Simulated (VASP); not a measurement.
# SiSn2B2N2 (P6/mmm) in VASP: single point with PBE

Aim: the single point of SiSn2B2N2 with PBE.

All numbers are computed with VASP 6.6.1; they aren't measurements. Logs are shortened: lines on timing, memory, paths and dates and some standing lists are left out, and cuts for length are marked.

## (1) The cell of the first run

It takes space group P6/mmm (No. 191, hexagonal). Conventional cell: a = 4.939 Å, b = 4.939 Å, c = 5.074 Å, α = 90.00°, β = 90.00°, γ = 120.00°. Within 2.4 Å of Si (site symmetry 6/mmm) lie 2 B at 1.80 Å. Within 3.3 Å of Sn (site symmetry -6m2) lie 2 N at 2.54 Å and 3 Sn at 2.85 Å and 6 B at 2.94 Å. B (site symmetry 6mm) has 1 B at 1.47 Å and 1 Si at 1.80 Å within 2.0 Å. Within 3.4 Å of N (site symmetry -6m2) lie 2 Sn at 2.54 Å and 3 N at 2.85 Å and 3 Si at 2.85 Å and 6 B at 3.37 Å.

The cell was generated, and may not be a known phase.

## (2) Single point, PBE

Input file INCAR:

```
SYSTEM = SiSn2B2N2
PREC = Accurate
ENCUT = 600
EDIFF = 1E-6
ISMEAR = 0
SIGMA = 0.15
LREAL = .FALSE.
LASPH = .TRUE.
NELM = 120
ALGO = Normal
ISIF = 2
LWAVE = .FALSE.
LCHARG = .FALSE.
GGA = PE
NBANDS = 33
GGA_COMPAT = .FALSE.
```

Input file KPOINTS:

```
Automatic mesh
0
G
  3 3 3
  0 0 0
```

Input file POSCAR:

```
SiSn2B2N2
1.0
    4.9394897242      0.0000000029      0.0000000000
   -2.4697448646      4.2777235814      0.0000000000
    0.0000000000      0.0000000000      5.0740061027
Si Sn B N
1 2 2 2
Direct
    0.0000000000      0.0000000000      0.5000000000
    0.3333333333      0.6666666667      0.0000000000
    0.6666666667      0.3333333333      0.0000000000
    0.0000000000      0.0000000000      0.8554745875
    0.0000000000      0.0000000000      0.1445254125
    0.3333333333      0.6666666667      0.5000000000
    0.6666666667      0.3333333333      0.5000000000
```

Potentials or basis: VASP PAW PBE potentials, release 64 (Si, Sn_d, B, N).

On the command line:

```console
$ cat potpaw_PBE.64/Si/POTCAR potpaw_PBE.64/Sn_d/POTCAR potpaw_PBE.64/B/POTCAR potpaw_PBE.64/N/POTCAR > POTCAR
$ mpirun -np 1 vasp_std > vasp.out
```

OUTCAR:

```text
SYSTEM = SiSn2B2N2
   PREC = Accurate
   ENCUT = 600
   EDIFF = 1E-6
   ISMEAR = 0
   LREAL = .FALSE.
   LASPH = .TRUE.
   NELM = 120
   ISIF = 2
   GGA = PE

 ion  position               nearest neighbor table
   1  0.000  0.000  0.500-   4 1.80   5 1.80
   2  0.333  0.667  0.000-   6 2.54   6 2.54   3 2.85   3 2.85   3 2.85   5 2.94   4 2.94   5 2.94
                             4 2.94   5 2.94   4 2.94
   3  0.667  0.333  0.000-   7 2.54   7 2.54   2 2.85   2 2.85   2 2.85   5 2.94   4 2.94   4 2.94
                             5 2.94   4 2.94   5 2.94
   4  0.000  0.000  0.855-   5 1.47   1 1.80   3 2.94   2 2.94   2 2.94   3 2.94   3 2.94   2 2.94

   5  0.000  0.000  0.145-   4 1.47   1 1.80   3 2.94   2 2.94   2 2.94   3 2.94   3 2.94   2 2.94

   6  0.333  0.667  0.500-   2 2.54   2 2.54
   7  0.667  0.333  0.500-   3 2.54   3 2.54

  LATTYP: Found a hexagonal cell.
 ALAT       =     4.9394897242
 C/A-ratio  =     1.0272328491

  Lattice vectors:

 A1 = (   4.9394897242,   0.0000000029,   0.0000000000)
 A2 = (  -2.4697448646,   4.2777235814,   0.0000000000)
 A3 = (   0.0000000000,   0.0000000000,   5.0740061027)

Analysis of symmetry for initial positions (statically):
=====================================================================
 Subroutine PRICEL returns:
 Original cell was already a primitive cell.

 Routine SETGRP: Setting up the symmetry group for a
 hexagonal supercell.

 Subroutine GETGRP returns: Found 24 space group operations
 (whereof 24 operations were pure point group operations)
 out of a pool of 24 trial point group operations.

The static configuration has the point symmetry D_6h.

Analysis of symmetry for dynamics (positions and initial velocities):
=====================================================================
 Subroutine PRICEL returns:
 Original cell was already a primitive cell.

 Routine SETGRP: Setting up the symmetry group for a
 hexagonal supercell.

 Subroutine GETGRP returns: Found 24 space group operations
 (whereof 24 operations were pure point group operations)
 out of a pool of 24 trial point group operations.

The dynamic configuration has the point symmetry D_6h.

 Subroutine INISYM returns: Found 24 space group operations
 (whereof 24 operations are pure point group operations),
 and found     1 'primitive' translations

[... 82 lines left out ...]
   LASPH  =      T    aspherical Exc in radial PAW
   ENCUT  =  600.0 eV  44.10 Ry    6.64 a.u.   9.87  9.87 10.13*2*pi/ulx,y,z
   NELM   =    120;   NELMIN=  2; NELMDL= -5     # of ELM steps
   EDIFF  = 0.1E-05   stopping-criterion for ELM
   LREAL  =      F    real-space projection
[... 7 lines left out ...]
   TEBEG  =    0.0;   TEEND  =   0.0 temperature during run
   PSTRESS=    0.0 pullay stress
   NELECT =      48.0000    total number of electrons
   NUPDOWN=      -1.0000    fix difference up-down
   EMIN   =  10.00;   EMAX   =-10.00  energy-range for DOS
   EFERMI =   0.00;   METHOD = LEGACY
   ISMEAR =     0;   SIGMA  =   0.15  broadening in eV -4-tet -1-fermi 0-gaus
   EFERMI_NEDOS =   21; number of points for ismear=-14 and -15
   IALGO  =     38    algorithm
   IMIX   =      4    mixing-type and parameters
     AMIX     =   0.40;   BMIX     =  1.00
     AMIX_MAG =   1.60;   BMIX_MAG =  1.00
  volume/ion in A,a.u.               =      15.32       103.36
  Fermi-wavevector in a.u.,A,eV,Ry     =   1.252391  2.366676 21.340514  1.568484
  Thomas-Fermi vector in A             =   2.386294
   LORBIT       =      0    0 simple, 1 ext, 2 COOP (PROOUT), +10 PAW based schemes
   GGA     = PE    functional components
   LHFCALC =     F    Hartree Fock is set to
   AEXX    =    0.0000 exact exchange contribution
   IVDW    =     0    specifies the selected vdW correction
   LEPSILON=     F    determine dielectric tensor
   LRPA    =     F    only Hartree local field effects (RPA)
 non-spin polarized calculation
 Gauss-broadening in eV      SIGMA  =   0.15
  energy-cutoff  :      600.00
  volume of cell :      107.21
 maximum number of plane-waves:      3591
 NGX is ok and might be reduce to    40

 number of electron      47.9999995 magnetization

 Free energy of the ion-electron system (eV)
  ---------------------------------------------------
  ext. energy  EPLUGINS =         0.00000000
  ---------------------------------------------------
  free energy    TOTEN  =       -31.81549458 eV

  energy without entropy =      -31.71071047  energy(sigma->0) =      -31.76310253

 E-fermi :   6.0356     XC(G=0): -10.5598

 val. band max:        6.0305398120   @ k =   0.3333   0.3333   0.3333
 cond. band min:       6.0553768447   @ k =   0.3333  -0.0000   0.0000
 fundamental gap:      0.0248370327
 Fermi energy:         6.0355660477

 k-point     1 :       0.0000    0.0000    0.0000
  band No.  band energies     occupation
      1     -15.4365      2.00000
      2     -15.4365      2.00000
      3     -15.4045      2.00000
      4     -15.3240      2.00000
      5     -15.3240      2.00000
      6     -15.2663      2.00000
[... 205 lines left out ...]
     32      11.3290      0.00000
     33      11.3290      0.00000

------------------------ aborting loop because EDIFF is reached ----------------------------------------

  FORCE on cell =-STRESS in cart. coord.  units (eV):
  Direction    XX          YY          ZZ          XY          YZ          ZX
  --------------------------------------------------------------------------------------
  -------------------------------------------------------------------------------------
  Total       -0.3045859     -0.3045859     -0.1288369     -0.0000000      0.0000000      0.0000000
  in kB       -4.5517104     -4.5517104     -1.9253294     -0.0000000      0.0000000      0.0000000
  external PRESSURE =      -3.6762500 kB  Pullay stress =       0.0000000 kB

 VOLUME and BASIS-vectors are now :
 -----------------------------------------------------------------------------
  energy-cutoff  :      600.00
  volume of cell :      107.21
      direct lattice vectors                 reciprocal lattice vectors
     4.939489724  0.000000003  0.000000000     0.202450062  0.116884598  0.000000000
    -2.469744865  4.277723581  0.000000000    -0.000000000  0.233769195  0.000000000
     0.000000000  0.000000000  5.074006103     0.000000000  0.000000000  0.197082932

 POSITION                                       TOTAL-FORCE (eV/Angst)
 -----------------------------------------------------------------------------------
      0.00000      0.00000      2.53700        -0.000000     -0.000000      0.000000
     -0.00000      2.85182      0.00000         0.000000     -0.000000      0.000000
      2.46974      1.42591      0.00000        -0.000000     -0.000000     -0.000000
      0.00000      0.00000      4.34068        -0.000000      0.000000      0.049015
      0.00000      0.00000      0.73332        -0.000000     -0.000000     -0.049015
     -0.00000      2.85182      2.53700        -0.000000      0.000000     -0.000000
      2.46974      1.42591      2.53700         0.000000     -0.000000      0.000000
 -----------------------------------------------------------------------------------
    total drift:                                0.000000     -0.000000      0.000000

  FREE ENERGIE OF THE ION-ELECTRON SYSTEM (eV)
  ---------------------------------------------------
  free  energy   TOTEN  =       -31.8154945844 eV

  energy  without entropy=      -31.7107104712  energy(sigma->0) =      -31.76310253
```

OSZICAR:

```text
N       E                     dE             d eps       ncg     rms          rms(c)
DAV:   1     0.463395926950E+03    0.46340E+03   -0.24553E+04   412   0.206E+03
DAV:   2     0.349274854340E+02   -0.42847E+03   -0.41091E+03   412   0.565E+02
DAV:   3    -0.319261055206E+02   -0.66854E+02   -0.63130E+02   489   0.171E+02
DAV:   4    -0.362149708337E+02   -0.42889E+01   -0.39199E+01   472   0.415E+01
DAV:   5    -0.363902636466E+02   -0.17529E+00   -0.17420E+00   520   0.863E+00    0.120E+01
DAV:   6    -0.346133132909E+02    0.17770E+01   -0.21948E+01   526   0.237E+01    0.122E+01
DAV:   7    -0.320379457989E+02    0.25754E+01   -0.66554E+00   528   0.127E+01    0.451E+00
DAV:   8    -0.318467202335E+02    0.19123E+00   -0.11204E+00   460   0.484E+00    0.216E+00
DAV:   9    -0.318409919783E+02    0.57283E-02   -0.12455E-01   500   0.248E+00    0.136E+00
DAV:  10    -0.318158262977E+02    0.25166E-01   -0.40874E-02   535   0.119E+00    0.303E-01
DAV:  11    -0.318155531733E+02    0.27312E-03   -0.50523E-03   444   0.409E-01    0.132E-01
DAV:  12    -0.318155724803E+02   -0.19307E-04   -0.93541E-04   478   0.210E-01    0.780E-02
DAV:  13    -0.318155050375E+02    0.67443E-04   -0.13808E-04   525   0.863E-02    0.352E-02
DAV:  14    -0.318154946896E+02    0.10348E-04   -0.27725E-05   589   0.380E-02    0.747E-03
DAV:  15    -0.318154945844E+02    0.10521E-06   -0.37591E-06   380   0.111E-02
   1 F= -.31815495E+02 E0= -.31763103E+02  d E =-.104784E+00
```

stdout:

```text
POSCAR found type information on POSCAR SiSnB N
 POSCAR found :  4 types and       7 ions
 scaLAPACK will be used
 LDA part: xc-table for (Slater+PW92), standard interpolation
 POSCAR, INCAR and KPOINTS ok, starting setup
 FFT: planning ... GRIDC
 FFT: planning ... GRID_SOFT
 FFT: planning ... GRID
 WAVECAR not read
 entering main loop
```

It used 39 s of CPU time on 1 thread of Intel Xeon 8481C, on a shared host.

Results:

| Item | Value |
| --- | --- |
| Free energy | -31.8155 eV |
| Pressure | -0.4 GPa |
| Largest force | 0.049 eV/Å |
| Band gap on the k mesh | zero (bands 24 and 25 overlap by 1.09 eV) |

Forces in eV/Å, atoms in the order of the input:
```
Si   0.000  0.000  0.000
Sn   0.000  0.000  0.000
Sn   0.000  0.000  0.000
B    0.000  0.000  0.049
B    0.000  0.000 -0.049
N    0.000  0.000  0.000
N    0.000  0.000  0.000
```

Levels at points of the mesh, in eV from the Fermi level:
```tsv
k point	band 22	band 23	band 24	band 25	band 26	band 27
(0.00, 0.00, 0.00)	-1.93	-1.59	-0.02	-0.02	-0.01	-0.01
```

Caveat: the k points lie up to 0.49 Å⁻¹ apart, too coarse for converged energies and pressures of a metal; spin-orbit coupling is left out, which moves the levels of the heavy elements.

The gap in the log of VASP goes by the Fermi energy; the results here count the filled bands.